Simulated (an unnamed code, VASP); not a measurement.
# One calculation of GaN, two programs

Contents of INCAR:

```
  PREC = Accurate
  ENCUT = 520
  EDIFF = 1E-6
  ISMEAR = 0
  SIGMA = 0.05
  LREAL = False
  LASPH = True
  NELM = 60
  ALGO = Normal
  ISIF = 2
  LWAVE = False
  LCHARG = False
  GGA = PE
  NBANDS = 16
```

Contents of KPOINTS:

```
regular mesh
0
Gamma
  10 10 10
```

POSCAR

```
GaN
1.0
    0.0000000000      2.2535006075      2.2535006075
    2.2535006075      0.0000000000      2.2535006075
    2.2535006075      2.2535006075      0.0000000000
Ga N
1 1
Direct
   -0.0665631061     -0.0665631061      0.0665631061
    0.7500000000      0.7500000000      0.7500000000
```

Input for the unnamed code:

```yaml
crystal:
  lattice:
    - [0.0, 2.2535006075, 2.2535006075]
    - [2.2535006075, 0.0, 2.2535006075]
    - [2.2535006075, 2.2535006075, 0.0]
  atoms:
    - { symbol: Ga, position: [-0.0665631061, -0.0665631061, 0.0665631061] }
    - { symbol: "N", position: [0.75, 0.75, 0.75] }
basis:
  ecutwfc: 420
kpoints:
  mp_grid: { grid: [10, 10, 10] }
hamiltonian:
  xc: pbe
scf:
  occupations: { method: gaussian, width: 0.05 }
output:
  forces: true
  stress: true
  eigenvalues: true
```

Alike in both runs: task single point; functional PBE; k mesh 10 × 10 × 10; occupations gaussian, width 0.05 eV; no spin polarisation.

|  | VASP | unnamed code |
| --- | --- | --- |
| version | VASP 6.6.1 | unnamed code |
| potentials or method | VASP PAW PBE potentials, release 64 (Ga_d, N), cutoff 520 eV | scalar-relativistic, plane waves, PAW |
| valence electrons in the cell | 18 | 18 |

The unnamed code gave:

- gap on the k mesh at the Fermi level (eV): 1.46
- least direct gap on the mesh (eV): 1.46
- pressure (GPa): 13.6
- traceless stress, the component that is largest in VASP (GPa): 19.25
- rms of the force components (eV/Å): 1.912

**Question.** Estimate VASP's values.

**Answer.** gap on the k mesh at the Fermi level (eV): 1.46; least direct gap on the mesh (eV): 1.46; pressure (GPa): 13.3; traceless stress, the component that is largest in VASP (GPa): 18.71; rms of the force components (eV/Å): 1.881.

Atom by atom the forces differ by 0.031 eV/Å (rms over components). With one functional, cell and mesh, what is left measures potentials, basis and numerics.

How long it took:

|  | unnamed code | VASP |
| --- | --- | --- |
| wall time | 3.2 s | not given |
| run on | 1 thread | 1 core |
| processor | Intel Xeon Platinum 8375C (Ice Lake) | Intel Xeon 8259CL |
| launch command | `dft run input.yaml --threads 1 --pin off --max-ram 2560MiB --backend cpu --events-out ev --progress --plain --runs-dir out` | `mpirun -np 1 vasp_std > vasp.out` |

Each run was timed once on a shared host, so it is rough. A run may also have computed things that aren't shown. The unnamed code was a development build. These times show the scale of the cost.
